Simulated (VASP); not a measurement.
# Mn3Sb (Pm-3m) in VASP: further runs, part 2 of 2

VASP 6.6.1. The steps go on from the part before.

**3. Single point, r2SCAN**

POSCAR

```
Mn3Sb
1.0
    4.0347720000      0.0000000000      0.0000000000
    0.0000000000      4.0347720000      0.0000000000
    0.0000000000      0.0000000000      4.0347720000
Mn Sb
3 1
Direct
    0.0000000000      0.5000000000      0.5000000000
    0.5000000000      0.0000000000      0.5000000000
    0.5000000000      0.5000000000      0.0000000000
    0.0000000000      0.0000000000      0.0000000000
```

INCAR.step1

```
ALGO = Normal ; EDIFF = 1E-4
ENCUT = 520 ; GGA = PE
ISMEAR = -5 ; ISYM = 0
LASPH = T ; LCHARG = F
LREAL = F ; LWAVE = T
NBANDS = 30 ; NELM = 100
PREC = Accurate ; SIGMA = 0.1
```

INCAR.step2

```
ALGO = Normal ; EDIFF = 1E-6
ENCUT = 520 ; ISIF = 2
ISMEAR = -5 ; ISTART = 1
ISYM = 0 ; LASPH = T
LCHARG = T ; LELF = T
LMIXTAU = T ; LREAL = F
LVHAR = T ; LWAVE = F
METAGGA = R2SCAN ; NBANDS = 30
NELM = 100 ; PREC = Accurate
SIGMA = 0.1
```

KPOINTS

```
k-points
0
Gamma
  5 5 5
```

Potentials or basis: VASP PAW PBE potentials, release 64 (Mn_pv, Sb).

The run is started by

```bash
> cat potpaw_PBE.64/Mn_pv/POTCAR potpaw_PBE.64/Sb/POTCAR > POTCAR
> cp INCAR.step1 INCAR
> mpirun -np 1 vasp_std > vasp.out
> cp INCAR.step2 INCAR
> mpirun -np 1 vasp_std > vasp.out
```

OUTCAR:

```text
EDIFF = 1E-6
   ENCUT = 520
   ISIF = 2
   ISMEAR = -5
   ISTART = 1
   ISYM = 0
   LASPH = T
   LREAL = F
   METAGGA = R2SCAN
   NELM = 100
   PREC = Accurate

 ion  position               nearest neighbor table
   1  0.000  0.500  0.500-   2 2.85   3 2.85   4 2.85   3 2.85   4 2.85   2 2.85   4 2.85   4 2.85
                             2 2.85   3 2.85   3 2.85   2 2.85
   2  0.500  0.000  0.500-   1 2.85   3 2.85   4 2.85   3 2.85   4 2.85   1 2.85   3 2.85   3 2.85
                             1 2.85   4 2.85   4 2.85   1 2.85
   3  0.500  0.500  0.000-   1 2.85   2 2.85   4 2.85   1 2.85   2 2.85   2 2.85   4 2.85   2 2.85
                             1 2.85   4 2.85   1 2.85   4 2.85
   4  0.000  0.000  0.000-   1 2.85   2 2.85   3 2.85   1 2.85   2 2.85   1 2.85   3 2.85   1 2.85
                             2 2.85   3 2.85   2 2.85   3 2.85

IMPORTANT INFORMATION: All symmetrisations will be switched off!
NOSYMM: (Re-)initialisation of all symmetry stuff for point group C_1.

----------------------------------------------------------------------------------------

                                     Primitive cell

  volume of cell :      65.6836

  direct lattice vectors                    reciprocal lattice vectors
[... 146 lines left out ...]
 fundamental gap:     -0.0261008043
 Fermi energy:         8.3427421618

 k-point     1 :       0.0000    0.0000    0.0000
  band No.  band energies     occupation
      1     -41.3671      2.00000
      2     -41.3656      2.00000
      3     -41.3629      2.00000
      4     -41.3042      2.00000
      5     -41.3004      2.00000
      6     -41.2989      2.00000
[... 781 lines left out ...]
     29      11.2553      0.00000
     30      12.3905      0.00000

 [... further k-points ...]

------------------------ aborting loop because EDIFF is reached ----------------------------------------

  FORCE on cell =-STRESS in cart. coord.  units (eV):
  Direction    XX          YY          ZZ          XY          YZ          ZX
  --------------------------------------------------------------------------------------
  -------------------------------------------------------------------------------------
  Total      -12.7440393    -12.3694124    -12.4317362      0.0426207     -0.0087052     -0.0499698
  in kB     -310.8570270   -301.7189970   -303.2392222      1.0396194     -0.2123407     -1.2188814
  external PRESSURE =    -305.2717487 kB  Pullay stress =       0.0000000 kB

 VOLUME and BASIS-vectors are now :
 -----------------------------------------------------------------------------
  energy-cutoff  :      520.00
  volume of cell :       65.68
      direct lattice vectors                 reciprocal lattice vectors
     4.034772000  0.000000000  0.000000000     0.247845479  0.000000000  0.000000000
     0.000000000  4.034772000  0.000000000     0.000000000  0.247845479  0.000000000
     0.000000000  0.000000000  4.034772000     0.000000000  0.000000000  0.247845479

 POSITION                                       TOTAL-FORCE (eV/Angst)
 -----------------------------------------------------------------------------------
      0.00000      2.01739      2.01739        -0.000005     -0.000001      0.000002
      2.01739      0.00000      2.01739         0.000007     -0.000001      0.000001
      2.01739      2.01739      0.00000        -0.000047      0.000009     -0.000002
      0.00000      0.00000      0.00000         0.000044     -0.000007     -0.000001
 -----------------------------------------------------------------------------------
    total drift:                               -0.000002     -0.000004      0.000002

  FREE ENERGIE OF THE ION-ELECTRON SYSTEM (eV)
  ---------------------------------------------------
  free  energy   TOTEN  =       -64.9612316743 eV

  energy  without entropy=      -64.9612316743  energy(sigma->0) =      -64.96123167
```

OUTCAR.step1:

```text
EDIFF = 1E-4
   ENCUT = 520
   GGA = PE
   ISMEAR = -5
   ISYM = 0
[... 989 lines left out ...]
      0.00000      2.01739      2.01739        -0.000011     -0.000003     -0.000004
      2.01739      0.00000      2.01739        -0.000009      0.000003      0.000005
      2.01739      2.01739      0.00000         0.000016      0.000005     -0.000007
      0.00000      0.00000      0.00000         0.000003     -0.000005      0.000005
 -----------------------------------------------------------------------------------
    total drift:                               -0.000009      0.000014     -0.000022

  FREE ENERGIE OF THE ION-ELECTRON SYSTEM (eV)
  ---------------------------------------------------
  free  energy   TOTEN  =       -27.9040845024 eV

  energy  without entropy=      -27.9040845024  energy(sigma->0) =      -27.90408450
```

Wall time 13 min (1 thread of Intel Xeon 6975P-C (Granite Rapids), shared host); peak memory 0.25 GiB.

What came out:

```
Free energy            : -64.9612 eV
Pressure               : -30.5 GPa
Band gap on the k mesh : zero (bands 22 and 23 overlap by 0.27 eV)
```

Caveat: the cell stands under tension; the PAW data sets were made with another functional, which shifts forces and pressure a little; spin-orbit coupling is left out, which moves the levels of the heavy elements; the run has no spin polarisation; tetrahedron occupations give inexact forces and stress in metals. Spin polarisation is off, so any magnetic state and its effect on volume and gap are missing.
